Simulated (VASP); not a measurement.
# ZnAs2C (Pm) in VASP: single point with PBEsol

Aim: the single point of ZnAs2C with PBEsol.

All numbers are computed with VASP 6.6.1; they aren't measurements. Logs are shortened: lines on timing, memory, paths and dates and some standing lists are left out, and cuts for length are marked.

## Step 1: The cell of the first run

It takes space group Pm (No. 6, monoclinic). Conventional cell: a = 3.966 Å, b = 3.131 Å, c = 10.624 Å, α = 90.00°, β = 91.69°, γ = 90.00°. Zn (site symmetry m) has 4 As at 2.35 to 2.50 Å and 2 Zn at 3.13 Å within 3.2 Å. Zn (site symmetry m) has 4 As at 2.39 to 2.48 Å and 2 Zn at 3.13 Å within 3.2 Å. Within 3.2 Å of As (site symmetry m) lie 4 Zn at 2.35 to 2.48 Å and 2 As at 3.13 Å. As (site symmetry m) has 2 C at 2.00 Å and 2 Zn at 2.39 to 2.40 Å within 2.6 Å. As (site symmetry m) has 4 C at 1.98 to 2.17 Å within 2.6 Å. As (site symmetry m) has 2 C at 1.98 to 2.40 Å and 2 Zn at 2.50 Å within 2.6 Å. C (site symmetry m) has 4 As at 2.00 to 2.17 Å within 2.6 Å. C (site symmetry m) has 4 As at 1.98 to 2.40 Å within 2.6 Å.

## Step 2: Single point, PBEsol

File INCAR:

```
SYSTEM = ZnAs2C
ALGO = Normal
EDIFF = 1E-6
ENCUT = 600
GGA = PS
GGA_COMPAT = .False.
ISIF = 2
ISMEAR = -1
LASPH = .True.
LCHARG = .True.
LELF = .True.
LREAL = .False.
LVHAR = .True.
LWAVE = .False.
NBANDS = 36
NELM = 120
PREC = Accurate
SIGMA = 0.05
```

File KPOINTS:

```
k-points
0
Gamma
  6 6 2
  0 0 0
```

File POSCAR:

```
ZnAs2C
1.0
    3.1310757093     -0.0010244609     -0.0007247520
    0.0012653047      3.9659912435     -0.0548794964
    0.0024641383     -0.1664359540     10.6229980144
Zn As C
2 4 2
Direct
    0.5038563608     -0.0226460989      0.8709030218
    0.0038501028      0.4985972306      0.1704953845
    0.5038514925      0.4870577079     -0.0101750996
    0.0038415998      0.0091070453      0.2970378637
    0.5038421763      0.5154106517      0.4866192558
    0.0038430582     -0.0178673590      0.6879266260
    0.5038411192      0.0213331739      0.4137400196
    0.0038394021      0.5332922156      0.6006712107
```

Potentials or basis: VASP PAW PBE potentials, release 64 (Zn, As, C).

Command:

```sh
$ cat potpaw_PBE.64/Zn/POTCAR potpaw_PBE.64/As/POTCAR potpaw_PBE.64/C/POTCAR > POTCAR
$ mpirun -np 1 vasp_std > vasp.out
```

OUTCAR:

```text
SYSTEM = ZnAs2C
   EDIFF = 1E-6
   ENCUT = 600
   GGA = PS
   ISIF = 2
   ISMEAR = -1
   LASPH = .True.
   LREAL = .False.
   NELM = 120
   PREC = Accurate

 ion  position               nearest neighbor table
   1  0.504  0.977  0.871-   3 2.35   3 2.35   6 2.50   6 2.50
   2  0.004  0.499  0.170-   4 2.39   4 2.40   3 2.48   3 2.48
   3  0.504  0.487  0.990-   1 2.35   1 2.35   2 2.48   2 2.48
   4  0.004  0.009  0.297-   7 2.00   7 2.00   2 2.39   2 2.40
   5  0.504  0.515  0.487-   8 1.98   8 1.98   7 2.09   7 2.17
   6  0.004  0.982  0.688-   8 1.98   8 2.40   1 2.50   1 2.50
   7  0.504  0.021  0.414-   4 2.00   4 2.00   5 2.09   5 2.17
   8  0.004  0.533  0.601-   5 1.98   5 1.98   6 1.98   6 2.40

  LATTYP: Found a simple monoclinic cell.
 ALAT       =     3.9663711253
 B/A-ratio  =     0.7894056965
 C/A-ratio  =     2.8314028781
 COS(beta)  =    -0.3252753013

  Lattice vectors:

 A1 = (   0.0012653047,   3.9659912435,  -0.0548794964)
 A2 = (   3.1310757093,  -0.0010244609,  -0.0007247520)
 A3 = (  -0.0037294430,  -3.7995552895, -10.5681185180)

Analysis of symmetry for initial positions (statically):
=====================================================================
 Subroutine PRICEL returns:
 Original cell was already a primitive cell.

 Routine SETGRP: Setting up the symmetry group for a
 simple monoclinic supercell.

 Subroutine GETGRP returns: Found  1 space group operations
 (whereof  1 operations were pure point group operations)
 out of a pool of  4 trial point group operations.

The static configuration has the point symmetry C_1 .

Analysis of symmetry for dynamics (positions and initial velocities):
=====================================================================
 Subroutine PRICEL returns:
 Original cell was already a primitive cell.

 Routine SETGRP: Setting up the symmetry group for a
 simple monoclinic supercell.

 Subroutine GETGRP returns: Found  1 space group operations
 (whereof  1 operations were pure point group operations)
 out of a pool of  4 trial point group operations.

The dynamic configuration has the point symmetry C_1 .

 Subroutine INISYM returns: Found  1 space group operations
 (whereof  1 operations are pure point group operations),
 and found     1 'primitive' translations

----------------------------------------------------------------------------------------

[... 108 lines left out ...]
   IBRION =     -1    ionic relax: 0-MD 1-quasi-New 2-CG
   NFREE  =      0    steps in history (QN), initial steepest desc. (CG)
   ISIF   =      2    stress and relaxation
   ISYM   =      2    0-nonsym 1-usesym 2-fastsym
   POTIM  = 0.5000    time-step for ionic-motion
   TEBEG  =    0.0;   TEEND  =   0.0 temperature during run
   PSTRESS=    0.0 pullay stress
   NELECT =      52.0000    total number of electrons
   NUPDOWN=      -1.0000    fix difference up-down
   EMIN   =  10.00;   EMAX   =-10.00  energy-range for DOS
   EFERMI =   0.00;   METHOD = LEGACY
   ISMEAR =    -1;   SIGMA  =   0.05  broadening in eV -4-tet -1-fermi 0-gaus
   EFERMI_NEDOS =   21; number of points for ismear=-14 and -15
   IALGO  =     38    algorithm
   IMIX   =      4    mixing-type and parameters
     AMIX     =   0.40;   BMIX     =  1.00
     AMIX_MAG =   1.60;   BMIX_MAG =  1.00
  volume/ion in A,a.u.               =      16.49       111.25
  Fermi-wavevector in a.u.,A,eV,Ry     =   1.200447  2.268517 19.607005  1.441074
  Thomas-Fermi vector in A             =   2.336283
   LORBIT       =      0    0 simple, 1 ext, 2 COOP (PROOUT), +10 PAW based schemes
   GGA     = PS    functional components
   LHFCALC =     F    Hartree Fock is set to
   AEXX    =    0.0000 exact exchange contribution
   IVDW    =     0    specifies the selected vdW correction
   LEPSILON=     F    determine dielectric tensor
   LRPA    =     F    only Hartree local field effects (RPA)
 non-spin polarized calculation
  energy-cutoff  :      600.00
  volume of cell :      131.89
 maximum number of plane-waves:      4428
 NGX is ok and might be reduce to    28
   NGX = 13   NGY = 15   NGZ = 43

 number of electron      51.9999999 magnetization

 Free energy of the ion-electron system (eV)
  ---------------------------------------------------
  ext. energy  EPLUGINS =         0.00000000
  ---------------------------------------------------
  free energy    TOTEN  =       -38.36731681 eV

  energy without entropy =      -38.34528177  energy(sigma->0) =      -38.35629929

 E-fermi :   4.7023     XC(G=0): -10.5616

 val. band max:        4.7022961112   @ k =   0.1667   0.5000   0.5000
 cond. band min:       4.7053990153   @ k =   0.1667   0.5000   0.0000
 fundamental gap:      0.0031029041
 Fermi energy:         4.7023297401

 k-point     1 :       0.0000    0.0000    0.0000
  band No.  band energies     occupation
      1     -12.0719      2.00000
      2      -9.9554      2.00000
      3      -7.8464      2.00000
      4      -6.8261      2.00000
      5      -4.3481      2.00000
      6      -3.0347      2.00000
[... 925 lines left out ...]
     35       9.9964      0.00000
     36      10.2455      0.00000

 [... further k-points ...]

------------------------ aborting loop because EDIFF is reached ----------------------------------------

  FORCE on cell =-STRESS in cart. coord.  units (eV):
  Direction    XX          YY          ZZ          XY          YZ          ZX
  --------------------------------------------------------------------------------------
  -------------------------------------------------------------------------------------
  Total        0.4656332      0.4449759      0.4661185     -0.0000120      0.0639453     -0.0000146
  in kB        5.6566092      5.4056600      5.6625045     -0.0001464      0.7768207     -0.0001772
  external PRESSURE =       5.5749246 kB  Pullay stress =       0.0000000 kB

 VOLUME and BASIS-vectors are now :
 -----------------------------------------------------------------------------
  energy-cutoff  :      600.00
  volume of cell :      131.89
      direct lattice vectors                 reciprocal lattice vectors
     3.131075709 -0.001024461 -0.000724752     0.319379003 -0.000102942 -0.000075697
     0.001265305  3.965991243 -0.054879496     0.000083432  0.252198424  0.003951303
     0.002464138 -0.166435954 10.622998014     0.000022221  0.001302876  0.094155792

 POSITION                                       TOTAL-FORCE (eV/Angst)
 -----------------------------------------------------------------------------------
      1.58100      3.73071      9.19760        -0.000250      0.006375     -0.010968
      0.01311      1.94905      1.78381         0.000131     -0.001193      0.012109
      1.58065      1.76641     10.48781         0.000001      0.002847      0.003309
      0.01277     -0.01332      3.15493         0.000068      0.003276     -0.072286
      1.57942      1.96261      5.14070        -0.000077      0.007654     -0.078269
      0.01497      3.78063      7.25394         0.000115      0.052038      0.004808
      1.57861      0.01523      4.39362        -0.000026     -0.021328      0.072731
      0.01418      2.01506      6.35166         0.000039     -0.049669      0.068566
 -----------------------------------------------------------------------------------
    total drift:                               -0.000049      0.000042      0.001736

  FREE ENERGIE OF THE ION-ELECTRON SYSTEM (eV)
  ---------------------------------------------------
  free  energy   TOTEN  =       -38.3673168069 eV

  energy  without entropy=      -38.3452817703  energy(sigma->0) =      -38.35629929
```

stdout:

```text
POSCAR found type information on POSCAR ZnAsC
 POSCAR found :  3 types and       8 ions
 scaLAPACK will be used
 -----------------------------------------------------------------------------
|                                                                             |
|                                                                             |
|     You enforced a specific xc type in the INCAR file but a different       |
|     I HOPE YOU KNOW WHAT YOU ARE DOING!                                     |
|                                                                             |
 -----------------------------------------------------------------------------

 LDA part: xc-table for (Slater+PW92), standard interpolation
 POSCAR, INCAR and KPOINTS ok, starting setup
 FFT: planning ... GRIDC
 FFT: planning ... GRID_SOFT
 FFT: planning ... GRID
 WAVECAR not read
 entering main loop
```

It took 2.6 min on 1 thread of AMD EPYC 9R45 (Zen 5), shared host; peak memory 0.36 GiB.

Results:

* Free energy: -38.3673 eV
* Pressure: 0.6 GPa
* Largest force: 0.085 eV/Å
* Band gap on the k mesh: zero (bands 26 and 27 overlap by 2.95 eV)

Forces in eV/Å, atoms in the order of the input:
```
Zn   0.000  0.006 -0.011
Zn   0.000 -0.001  0.012
As   0.000  0.003  0.003
As   0.000  0.003 -0.072
As   0.000  0.008 -0.078
As   0.000  0.052  0.005
C    0.000 -0.021  0.073
C    0.000 -0.050  0.069
```

Levels at points of the mesh, in eV from the Fermi level:
| k point | band 22 | band 23 | band 24 | band 25 | band 26 | band 27 | band 28 | band 29 | band 30 | band 31 |
| --- | --- | --- | --- | --- | --- | --- | --- | --- | --- | --- |
| (0.00, 0.00, 0.00) | -2.09 | -1.79 | -1.35 | -0.94 | -0.29 | 1.53 | 1.94 | 1.95 | 2.58 | 2.87 |
| (0.50, 0.00, 0.00) | -3.89 | -2.11 | -1.96 | -1.66 | -1.22 | -0.72 | -0.07 | 2.11 | 2.22 | 3.52 |
| (0.00, 0.50, 0.00) | -2.98 | -1.89 | -1.82 | 1.08 | 1.56 | 2.20 | 2.34 | 2.80 | 2.91 | 3.87 |
| (0.50, 0.50, 0.00) | -4.52 | -3.21 | -3.15 | -2.95 | -2.19 | 1.16 | 1.44 | 1.44 | 1.63 | 3.54 |
| (0.00, 0.00, 0.50) | -2.53 | -1.67 | -1.45 | -0.70 | -0.17 | 1.43 | 2.00 | 2.28 | 2.47 | 2.76 |
| (0.50, 0.00, 0.50) | -3.67 | -2.81 | -2.50 | -0.91 | -0.86 | -0.70 | -0.07 | 1.52 | 2.19 | 2.94 |
| (0.00, 0.50, 0.50) | -2.98 | -2.82 | -2.73 | 1.75 | 2.18 | 2.20 | 2.22 | 2.74 | 2.80 | 3.58 |
| (0.50, 0.50, 0.50) | -4.44 | -3.34 | -3.30 | -3.05 | -2.30 | 1.57 | 2.01 | 2.12 | 2.36 | 2.87 |

Caveat: the PAW data sets were made with another functional, which shifts forces and pressure a little.
